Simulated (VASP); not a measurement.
CdO, 2 atoms in the cell. Symmetry: R-3m, No. 166, trigonal system. The conventional cell has a = 3.267 Å, b = 3.267 Å, c = 8.198 Å, α = 90.00°, β = 90.00°, γ = 120.00°. Within 3.1 Å of Cd (site symmetry -3m) lie 6 O at 2.33 Å. Within 3.1 Å of O (site symmetry -3m) lie 6 Cd at 2.33 Å.  This cell differs from its parent crystal: strained cell.

| Quantity | Value |
| --- | --- |
| Program | VASP 6.6.1 |
| Task | single point |
| Functional | PBEsol |
| Potentials or basis | VASP PAW PBE potentials, release 64 (Cd, O) |
| Cutoff | 600 eV |
| k mesh | 15 × 15 × 15 |
| Occupations | gaussian, width 0.1 eV |
| Spin | no spin polarisation |
| Dipole correction | no |
| Further INCAR settings | ALGO = Normal; EDIFF = 1e-06; NBANDS = 16 |

Potentials or basis: VASP PAW PBE potentials, release 64 (Cd, O).

Run with:

```console
$ cat potpaw_PBE.64/Cd/POTCAR potpaw_PBE.64/O/POTCAR > POTCAR
$ mpirun -np 1 vasp_std > vasp.out
```

Hardware: 1 thread of Intel Xeon 8259CL, on a shared host.

**Question.** How long does it take, and how much memory?

**Answer.** It took 2.9 min on 1 thread of Intel Xeon 8259CL, on a shared host, peak memory 0.3 GiB. Counts: scf iterations 13, k points 344.
